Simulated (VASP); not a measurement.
## MnS: single point with PBE+U

Crystal: MnS.

```
CELL_PARAMETERS angstrom
0.00000 2.60450 2.60450
2.60450 0.00000 2.60450
2.60450 2.60450 0.00000
ATOMIC_POSITIONS crystal
Mn 0.00000 0.00000 0.00000
S 0.50000 0.50000 0.50000
```

* Program: VASP 6.6.1
* Task: single point
* Functional: PBE
* Potentials or basis: VASP PAW PBE potentials, release 64 (Mn_sv, S)
* Cutoff: 680 eV
* k mesh: 9 × 9 × 9
* Occupations: fermi-dirac, width 0.05 eV
* Spin: collinear spin, ferromagnetic start
* Starting moments: [4.0, 0.0] μB
* Hubbard terms: Mn d U = 6.2 eV

| Item | Value |
| --- | --- |
| Pressure | 5.1 GPa |
| Band gap on the k mesh | 1.17 eV (least direct gap 3.30 eV) |
| Net moment | 5.00 μB per cell |
| Site moments | Mn +4.57; S +0.07 μB |
| Valence electrons inside the program's atomic spheres | Mn 12.88; S 3.80 |

Levels at points of the mesh, in eV from the valence-band top:
Spin up:
```
           k point  band 10  band 11  band 12  band 13  band 14  band 15  band 16  band 17
(0.00, 0.00, 0.00)    -5.34    -1.16    -1.16    -1.16     2.30     8.69     8.69     8.69
```
Spin down:
```csv
k point,band 6,band 7,band 8,band 9,band 10,band 11
"(0.00, 0.00, 0.00)",-1.01,-1.01,-1.01,2.90,2.90,2.90
```

Eigenvalues of the final occupation matrices:
| site | spin | trace | eigenvalues |
| --- | --- | --- | --- |
| site 1 d | 1 | 4.65 | 0.92 0.92 0.92 0.94 0.94 |
| site 1 d | 2 | 0.12 | 0.01 0.01 0.01 0.05 0.05 |

Run time: 56 s on 1 thread of Intel(R) Xeon(R) Platinum 8488C (Sapphire Rapids) (shared host), peak memory 0.23 GiB.

Caveat: the cell stands under pressure; an odd mesh through Γ misses points on the zone boundary, where band edges can lie; a cell with one magnetic atom can't hold antiferromagnetic order, which such compounds often take. The state reached can hang on the start; a lower one may exist.
